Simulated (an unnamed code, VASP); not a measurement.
**BAs2: VASP beside the unnamed code**

```
B As
1.0
     3.74333    0.00000    0.00000
     0.00000    3.85508    0.00000
     0.00000    0.00000    4.72196
B As
1 2
Direct
  0.50000 0.50000 0.50000
  0.00000 0.00000 0.50000
  0.50000 0.00000 0.00000
```

Alike in both runs: task relaxation of cell and atoms; functional PBE; k mesh 4 × 4 × 4; occupations gaussian, width 0.1 eV; no spin polarisation.

```csv
,VASP,unnamed code
version,VASP 6.6.1,unnamed code
potentials or method,"VASP PAW PBE potentials, release 64 (B, As), cutoff 600 eV","scalar-relativistic, plane waves, PAW"
valence electrons in the cell,13,33
```

VASP gave:

```
gap on the k mesh at the Fermi level, each at its own relaxed structure (eV) : none
relaxed volume (Å³/atom)                                                     : 15.63
relaxed cell length with the largest relative difference (Å)                 : 4.892
```

**Question.** Which values does the unnamed code return?

**Answer.** gap on the k mesh at the Fermi level, each at its own relaxed structure (eV): none; relaxed volume (Å³/atom): 15.64; relaxed cell length with the largest relative difference (Å): 4.900.

A gap of «none» marks a metal or a gap that the smearing closes. VASP's potentials hold 13 valence electrons a cell and the unnamed code's 33, so a difference there can come from the potentials and not from the codes.

The k mesh is coarse, so the values compare programs but aren't converged. Noted on VASP's run: the volume moved by over 15 %.

How long it took:

- unnamed code: 26 s of wall time on 1 thread of an Intel Xeon at 2.8 GHz (Skylake/Cascade Lake), started by `dft run input.yaml --threads 1 --pin off --max-ram 2560MiB --backend cpu --events-out ev --progress --plain --runs-dir out`.

Each time is that of a single run on a host shared with other jobs, which can slow it. The unnamed code's time covers its whole relaxation, of 13 steps. The unnamed code was a development build. These times show the scale of the cost.
